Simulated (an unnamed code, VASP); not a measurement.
**Two plane-wave programs on YSe**

```xyz
2
Lattice="0.0000 2.8966 2.8966 2.8750 0.0216 2.8750 2.8750 2.8750 0.0216" Properties=species:S:1:pos:R:3 pbc="T T T"
Y     0.0000    0.0000    0.0000
Se    2.8750    2.8966    2.8966
```

Change from the starting cell: strain +0.0150 x Voigt [0, 0, 0, 1, 0, 0], atoms carried along.

Alike in both runs: task single point; functional LDA; k mesh 14 × 14 × 14; occupations gaussian, width 0.15 eV; no spin polarisation.

|  | VASP | unnamed code |
| --- | --- | --- |
| version | VASP 6.6.1 | unnamed code |
| potentials or method | VASP PAW LDA potentials, release 64 (Y_sv, Se) | scalar-relativistic, plane waves, PAW |
| plane-wave cutoff (eV) | 520 | 420 |
| valence electrons in the cell | 17 | 27 |

VASP gave:

| Property | Result |
| --- | --- |
| gap on the k mesh at the Fermi level (eV) | none |
| pressure (GPa) | -4.5 |
| traceless stress, the component that is largest in VASP (GPa) | -0.21 |

Task: What did the unnamed code give for the same quantities?

Result: gap on the k mesh at the Fermi level (eV): none; pressure (GPa): -4.7; traceless stress, the component that is largest in VASP (GPa): -0.21.

LDA's correlation is that of Perdew and Zunger in VASP and of Perdew and Wang (1992) in the unnamed code. A gap of «none» marks a metal or a gap that the smearing closes. VASP's potentials hold 17 valence electrons a cell and the unnamed code's 27, so a difference there can come from the potentials and not from the codes.
